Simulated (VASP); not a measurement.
Wanted: the native input for a VASP 6.6.1 run.

```yaml
Task: single point
Functional: PBE
Potentials_or_basis: VASP PAW PBE potentials, release 64 (Cd, Se)
Cutoff: 520 eV
k_mesh: 4 × 6 × 4
Occupations: gaussian, width 0.02 eV
Spin: no spin polarisation
Dipole_correction: no
k_mesh_for_the_DOS: 6 × 9 × 6
Occupations_for_the_DOS: tetrahedron
Further_INCAR_settings: ALGO = Normal; EDIFF = 1e-06
```

CdSe:

```
Cd Se
1.0
     8.16470    0.00000    0.00000
     0.00000    4.50702    0.00000
     0.00000    0.00000    7.47911
Cd Se
4 4
Direct
  0.84076 0.75000 0.39901
  0.65924 0.25000 0.89901
  0.34076 0.75000 0.10099
  0.15924 0.25000 0.60099
  0.82232 0.25000 0.59595
  0.67768 0.75000 0.09595
  0.32232 0.25000 0.90405
  0.17768 0.75000 0.40405
```

These files were run (other wordings do the same):

POSCAR

```
CdSe
1.0
    8.1647019000      0.0000000000      0.0000000000
    0.0000000000      4.5070220000      0.0000000000
    0.0000000000      0.0000000000      7.4791059000
Cd Se
4 4
Direct
    0.8407570000      0.7500000000      0.3990120000
    0.6592430000      0.2500000000      0.8990120000
    0.3407570000      0.7500000000      0.1009880000
    0.1592430000      0.2500000000      0.6009880000
    0.8223160000      0.2500000000      0.5959510000
    0.6776840000      0.7500000000      0.0959510000
    0.3223160000      0.2500000000      0.9040490000
    0.1776840000      0.7500000000      0.4040490000
```

INCAR.step1

```
ALGO = Normal
EDIFF = 1E-6
ENCUT = 520
GGA = PE
ISIF = 2
ISMEAR = 0
LASPH = T
LCHARG = T
LREAL = F
LWAVE = F
NBANDS = 46
NELM = 80
PREC = Accurate
SIGMA = 0.02
```

KPOINTS.step1

```
k-points
0
Gamma
  4 6 4
```

INCAR.step2

```
ALGO = Normal
EDIFF = 1E-6
ENCUT = 520
GGA = PE
ICHARG = 11
ISIF = 2
ISMEAR = -5
LASPH = T
LCHARG = F
LORBIT = 10
LREAL = F
LWAVE = F
NEDOS = 1001
NELM = 80
PREC = Accurate
SIGMA = 0.02
```

KPOINTS.step2

```
k-points
0
Gamma
  6 9 6
```

Potentials or basis: VASP PAW PBE potentials, release 64 (Cd, Se).

Command:

```sh
$ cat potpaw_PBE.64/Cd/POTCAR potpaw_PBE.64/Se/POTCAR > POTCAR
$ cp INCAR.step1 INCAR
$ cp KPOINTS.step1 KPOINTS
$ mpirun -np 1 vasp_std > vasp.out
$ cp INCAR.step2 INCAR
$ cp KPOINTS.step2 KPOINTS
$ mpirun -np 1 vasp_std > vasp.out
```

Results of the run:

* Valence electrons inside the program's atomic spheres: Cd 10.27; Se 3.83

Run time: 16 min on 1 thread of Oxide Virtual Turin-like Processor, with other jobs on the host, peak memory 0.81 GiB.
